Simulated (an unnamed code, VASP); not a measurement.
## SiPd3Pt in VASP and in the unnamed code

Contents of INCAR:

```
ALGO = Normal
EDIFF = 1E-6
EDIFFG = -0.04
ENCUT = 600
GGA = PE
IBRION = 2
ISIF = 3
ISMEAR = 0
LASPH = True
LCHARG = False
LREAL = False
LWAVE = False
NELM = 80
NSW = 90
PREC = Accurate
SIGMA = 0.1
```

Contents of KPOINTS:

```
k-points
0
Gamma
  4 4 4
```

File POSCAR:

```
SiPd3Pt
1.0
    3.9993055000      0.0000000000      0.0000000000
    0.0000000000      3.9993055000      0.0000000000
    0.0000000000      0.0000000000      3.9993055000
Si Pd Pt
1 3 1
Direct
    0.5000000000      0.5000000000      0.5000000000
    0.0000000000      0.5000000000      0.5000000000
    0.5000000000      0.0000000000      0.5000000000
    0.5000000000      0.5000000000      0.0000000000
    0.0000000000      0.0000000000      0.0000000000
```

Input for the unnamed code:

```yaml
crystal:
  lattice:
    - [3.9993055, 0.0, 0.0]
    - [0.0, 3.9993055, 0.0]
    - [0.0, 0.0, 3.9993055]
  atoms:
    - { symbol: Si, position: [0.5, 0.5, 0.5] }
    - { symbol: Pd, position: [0.0, 0.5, 0.5] }
    - { symbol: Pd, position: [0.5, 0.0, 0.5] }
    - { symbol: Pd, position: [0.5, 0.5, 0.0] }
    - { symbol: Pt, position: [0.0, 0.0, 0.0] }
basis:
  ecutwfc: 420
kpoints:
  mp_grid: { grid: [4, 4, 4] }
hamiltonian:
  xc: pbe
scf:
  occupations: { method: gaussian, width: 0.1 }
  lower_state_search: "off"
output:
  forces: true
  stress: true
  eigenvalues: true
relax:
  adjacent_minimum: "off"
  f_tol: 0.04
  max_steps: 70
  cell: { stress_tol: 0.4 }
```

Change from the starting cell: species swapped into the Mn3GaC type (Pm-3m, No. 221).

Alike in both runs: task relaxation of cell and atoms; functional PBE; k mesh 4 × 4 × 4; occupations gaussian, width 0.1 eV; no spin polarisation.

|  | VASP | unnamed code |
| --- | --- | --- |
| version | VASP 6.6.1 | unnamed code |
| potentials or method | VASP PAW PBE potentials, release 64 (Si, Pd, Pt), cutoff 600 eV | scalar-relativistic, plane waves, PAW |
| valence electrons in the cell | 44 | 76 |

```csv
,VASP,unnamed code,unnamed code less VASP
"gap on the k mesh at the Fermi level, each at its own relaxed structure (eV)",none,none,-
relaxed volume (Å³/atom),17.65,17.58,-0.071
relaxed cell length with the largest relative difference (Å),4.452,4.446,-0.0060
```

A gap of «none» marks a metal or a gap that the smearing closes. VASP's potentials hold 44 valence electrons a cell and the unnamed code's 76, so a difference there can come from the potentials and not from the codes.

The k mesh is coarse, so the values compare programs but aren't converged. Spin-orbit coupling is off throughout. Noted on VASP's run: the volume moved by over 15 %.

Time and hardware:

- unnamed code: 19 s of wall time on 1 thread of an Arm Neoverse V1, started by `dft run input.yaml --threads 1 --pin off --max-ram 2560MiB --backend cpu --events-out ev --progress --plain --runs-dir out`.

Each time is that of a single run on a shared host, so it is rough. The unnamed code's time covers its whole relaxation, of 8 steps. The unnamed code was a development build.
